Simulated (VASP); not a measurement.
The system is MoS2.

```xyz
6
Lattice="5.8739 0.0167 -0.0407 0.0167 5.8643 0.0040 -0.0221 0.0021 3.1524" Properties=species:S:1:pos:R:3 pbc="T T T"
Mo   -0.0287   -0.0173   -0.0112
Mo    2.9510    2.9658    1.5733
S     1.6967    1.6779   -0.0253
S     1.2261    4.5886    1.5451
S     4.6371    1.2714    1.5872
S     4.2609    4.2320   -0.0110
```

| Property | Result |
| --- | --- |
| Program | VASP 6.6.1 |
| Task | relaxation of cell and atoms |
| Functional | PBEsol |
| Potentials or basis | VASP PAW PBE potentials, release 64 (Mo_sv, S) |
| Cutoff | 600 eV |
| k mesh | 4 × 4 × 6 |
| Occupations | fermi-dirac, width 0.05 eV |
| Spin | no spin polarisation |

At the start: pressure -1.2 GPa; volume 18.10 Å³/atom.

Question: How do energy, volume and symmetry change on relaxing?

Answer: Over 65 steps the energy falls by 115.0 meV/atom and the volume is 15.92 Å³/atom (-12.0 %); space group C2 (No. 5, to 0.1 Å) before, Pnnm (No. 58, to 0.1 Å).

The path:
| step | energy change (eV) | largest force (eV/Å) | pressure (GPa) | volume (Å³) |
| --- | --- | --- | --- | --- |
| 1 | 0.0000 | 0.8870 | -1.22 | 108.58 |
| 3 | -0.0761 | 0.2879 | 0.73 | 106.92 |
| 5 | -0.0872 | 0.1694 | -0.76 | 107.93 |
| 7 | -0.0915 | 0.0898 | 0.14 | 107.32 |
| 9 | -0.0925 | 0.0475 | -0.05 | 107.46 |
| 11 | -0.0931 | 0.0260 | 0.05 | 107.39 |
| 13 | -0.0932 | 0.0278 | -0.09 | 107.49 |
| 15 | -0.0934 | 0.0389 | 0.13 | 107.32 |
| 17 | -0.0936 | 0.0438 | 0.12 | 107.32 |
| 19 | -0.0941 | 0.0860 | 0.05 | 107.34 |
| 21 | -0.0944 | 0.1447 | -0.04 | 107.37 |
| 23 | -0.0951 | 0.1574 | -0.08 | 107.37 |
| 25 | -0.0982 | 0.2373 | -0.28 | 107.38 |
| 27 | -0.1086 | 0.5495 | -1.66 | 107.37 |
| 29 | -0.1091 | 0.6157 | -2.10 | 107.36 |
| 31 | -0.1109 | 0.6584 | -2.33 | 107.29 |
| 33 | -0.1119 | 0.8236 | -3.50 | 107.00 |
| 35 | -0.1159 | 0.7598 | -2.93 | 107.03 |
| 37 | -0.1398 | 0.8659 | -2.99 | 106.13 |
| 39 | -0.1621 | 1.0564 | -3.44 | 104.32 |
| 41 | -0.2355 | 1.1511 | -1.10 | 101.00 |
| 43 | -0.2408 | 1.1824 | -0.32 | 100.12 |
| 45 | -0.3756 | 0.9974 | -0.07 | 99.11 |
| 47 | -0.5351 | 1.0278 | 0.20 | 97.60 |
| 49 | -0.6430 | 0.5187 | -1.61 | 97.62 |
| 51 | -0.6709 | 0.3511 | 0.86 | 95.80 |
| 53 | -0.6822 | 0.2259 | -0.50 | 96.29 |
| 55 | -0.6879 | 0.0881 | 0.43 | 95.51 |
| 57 | -0.6892 | 0.0742 | -0.15 | 95.73 |
| 59 | -0.6898 | 0.0396 | 0.09 | 95.52 |
| 61 | -0.6900 | 0.0174 | -0.07 | 95.58 |
| 63 | -0.6900 | 0.0112 | 0.04 | 95.50 |
| 65 | -0.6901 | 0.0089 | 0.02 | 95.51 |

Final structure:
```xyz
6
Lattice="5.9509 0.0013 -0.0001 -0.0011 5.1733 0.0039 -0.0002 -0.0024 3.1025" Properties=species:S:1:pos:R:3 pbc="T T T"
Mo    0.0080    0.0020    0.0038
Mo    2.9831    2.5877    1.5567
S     2.1713    0.9613    0.0038
S     0.8201    3.5463    1.5574
S     5.1467    1.6294    1.5560
S     3.7955    4.2169    0.0067
```

Caveat: the structure was generated, so it needn't be the stable form of MoS2; the PAW data sets were made with another functional, which shifts forces and pressure a little.

Timing: the PBEsol cell relaxation behind this (6 atoms in its input) took 56 min (wall time) on one MPI rank of Intel Xeon 6975P-C (Granite Rapids). Launch command: `mpirun -np 1 vasp_std > vasp.out`. The host was shared, so the time is rough.
